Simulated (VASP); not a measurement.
The system is BeS.

```xyz
2
Lattice="-0.0220 2.4367 2.4367 2.4367 -0.0220 2.4367 2.4367 2.4367 -0.0220" Properties=species:S:1:pos:R:3 pbc="T T T"
Be   -0.0020   -0.0020   -0.0020
S     1.2149    1.2149    1.2149
```

This cell differs from its parent crystal: epitaxial 111 strain +1.0%.

Base run:

| Property | Result |
| --- | --- |
| Program | VASP 6.6.1 |
| Functional | r2SCAN |
| Potentials or basis | VASP PAW PBE potentials, release 64 (Be, S) |
| Cutoff | 520 eV |
| k mesh | 10 × 10 × 10 |
| Occupations | gaussian, width 0.01 eV |
| Spin | no spin polarisation |

Its results: band gap on the k mesh 3.57 eV, indirect (least direct gap 6.15 eV); pressure -1.3 GPa.

Q: The run is repeated on the same cell with these changes: functional from r2SCAN to PBE; k mesh from 10 × 10 × 10 to 6 × 6 × 6. What comes out?

A: Band gap on the k mesh 3.11 eV, indirect (least direct gap 5.51 eV); pressure -1.0 GPa.

Several settings changed at once, so the effect can't be laid on one alone.

Caveats: the PAW data sets were made with another functional, which shifts forces and pressure a little (some runs).

A k mesh can miss the band edges.

Wall times with 2 atoms in the input: PBE single point, 13 s; r2SCAN single point, 1.9 min. They ran on one MPI rank of Intel Xeon 6975P-C. Launch command: `mpirun -np 1 vasp_std > vasp.out`. The times give a sense of scale, and aren't a controlled comparison. The hosts were shared, so the times are rough.
